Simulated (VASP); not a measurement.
# InPd (P4/mmm) in VASP: a series of runs, part 2 of 2

VASP 6.6.1.

### Step 3. Single point, LDA (z stretched by -4 % at fixed volume)

The input, INCAR:

```
PREC     = Accurate       # precision mode
ENCUT    = 520            # plane-wave cutoff, eV
EDIFF    = 1E-6           # SCF threshold, eV
ISMEAR   = -1             # smearing method
SIGMA    = 0.03           # smearing width, eV
LREAL    = False          # projectors in reciprocal space
LASPH    = True           # aspherical terms in the spheres
NELM     = 100            # most SCF steps
ALGO     = Normal         # electronic algorithm
ISIF     = 2              # what is computed and relaxed
LWAVE    = False          # write WAVECAR
LCHARG   = False          # write CHGCAR
GGA      = CA             # functional
NBANDS   = 18             # bands
```

The input, KPOINTS:

```
regular mesh
0
Gamma
  13 13 13
```

The input, POSCAR:

```
InPd
1.0
    3.3393534202      0.0000000000      0.0000000000
    0.0000000000      3.3393534202      0.0000000000
    0.0000000000      0.0000000000      3.1410093888
In Pd
1 1
Direct
    0.0000000000      0.0000000000      0.0000000000
    0.5000000000      0.5000000000      0.5000000000
```

Potentials or basis: VASP PAW LDA potentials, release 64 (In_d, Pd).

Launch:

```sh
> cat potpaw_LDA.64/In_d/POTCAR potpaw_LDA.64/Pd/POTCAR > POTCAR
> mpirun -np 1 vasp_std > vasp.out
```

OUTCAR:

```text
PREC = Accurate
   ENCUT = 520
   EDIFF = 1E-6
   ISMEAR = -1
   LREAL = False
   LASPH = True
   NELM = 100
   ISIF = 2
   GGA = CA

 ion  position               nearest neighbor table
   1  0.000  0.000  0.000-   2 2.84   2 2.84   2 2.84   2 2.84   2 2.84   2 2.84   2 2.84   2 2.84

   2  0.500  0.500  0.500-   1 2.84   1 2.84   1 2.84   1 2.84   1 2.84   1 2.84   1 2.84   1 2.84

  LATTYP: Found a simple tetragonal cell.
 ALAT       =     3.3393534202
 C/A-ratio  =     0.9406040612
[... 693 lines left out ...]

------------------------ aborting loop because EDIFF is reached ----------------------------------------

  FORCE on cell =-STRESS in cart. coord.  units (eV):
  Direction    XX          YY          ZZ          XY          YZ          ZX
  --------------------------------------------------------------------------------------
  -------------------------------------------------------------------------------------
  Total       -1.5728171     -1.5728171     -1.1156650      0.0000000      0.0000000      0.0000000
  in kB      -71.9440343    -71.9440343    -51.0329157      0.0000000      0.0000000      0.0000000
  external PRESSURE =     -64.9736614 kB  Pullay stress =       0.0000000 kB

 VOLUME and BASIS-vectors are now :
 -----------------------------------------------------------------------------
  energy-cutoff  :      520.00
  volume of cell :       35.03
      direct lattice vectors                 reciprocal lattice vectors
     3.339353420  0.000000000  0.000000000     0.299459169  0.000000000  0.000000000
     0.000000000  3.339353420  0.000000000     0.000000000  0.299459169  0.000000000
     0.000000000  0.000000000  3.141009389     0.000000000  0.000000000  0.318368994

 POSITION                                       TOTAL-FORCE (eV/Angst)
 -----------------------------------------------------------------------------------
      0.00000      0.00000      0.00000         0.000000      0.000000      0.000000
      1.66968      1.66968      1.57050         0.000000      0.000000      0.000000
 -----------------------------------------------------------------------------------
    total drift:                                0.000000      0.000000      0.000000

  FREE ENERGIE OF THE ION-ELECTRON SYSTEM (eV)
  ---------------------------------------------------
  free  energy   TOTEN  =       -10.7574272658 eV

  energy  without entropy=      -10.7553539083  energy(sigma->0) =      -10.75639059
```

OSZICAR:

```text
N       E                     dE             d eps       ncg     rms          rms(c)
DAV:   1     0.167619983337E+03    0.16762E+03   -0.11150E+04  7200   0.168E+03
DAV:   2    -0.181769150962E+01   -0.16944E+03   -0.16264E+03  7192   0.367E+02
DAV:   3    -0.107997424156E+02   -0.89821E+01   -0.88925E+01  8050   0.898E+01
DAV:   4    -0.110025486871E+02   -0.20281E+00   -0.20266E+00  8594   0.121E+01
DAV:   5    -0.110121037617E+02   -0.95551E-02   -0.95545E-02  9542   0.254E+00    0.674E+00
DAV:   6    -0.108099475374E+02    0.20216E+00   -0.46801E-01  7888   0.882E+00    0.312E+00
DAV:   7    -0.107685726486E+02    0.41375E-01   -0.65730E-02  9288   0.455E+00    0.151E+00
DAV:   8    -0.107585349221E+02    0.10038E-01   -0.25241E-02  8088   0.131E+00    0.398E-01
DAV:   9    -0.107574738811E+02    0.10610E-02   -0.18193E-03  9238   0.702E-01    0.944E-02
DAV:  10    -0.107574301398E+02    0.43741E-04   -0.36431E-05 10268   0.846E-02    0.383E-02
DAV:  11    -0.107574273162E+02    0.28236E-05   -0.43072E-06  7918   0.176E-02    0.120E-02
DAV:  12    -0.107574272658E+02    0.50487E-07   -0.20496E-07  4042   0.467E-03
   1 F= -.10757427E+02 E0= -.10756391E+02  d E =-.207336E-02
```

stdout:

```text
POSCAR found type information on POSCAR InPd
 POSCAR found :  2 types and       2 ions
 scaLAPACK will be used
 LDA part: xc-table for (Slater(with rela. corr.)+CA(PZ))
 , standard interpolation
 POSCAR, INCAR and KPOINTS ok, starting setup
 FFT: planning ... GRIDC
 FFT: planning ... GRID_SOFT
 FFT: planning ... GRID
 WAVECAR not read
 entering main loop
```

It took 2.1 min on 1 thread of Intel Xeon Platinum 8259CL at 2.50GHz (Skylake/Cascade Lake), shared host; peak memory 0.24 GiB.

Results:

* Free energy: -10.7574 eV
* Pressure: -6.5 GPa
* Band gap on the k mesh: zero (an odd number of electrons rules out a gap without spin polarisation)

Stress tensor (GPa, compression positive):
```
-7.19  0.00  0.00
 0.00 -7.19  0.00
 0.00  0.00 -5.10
```

Caveat: the cell stands under tension; spin-orbit coupling is left out, which moves the levels of the heavy elements.
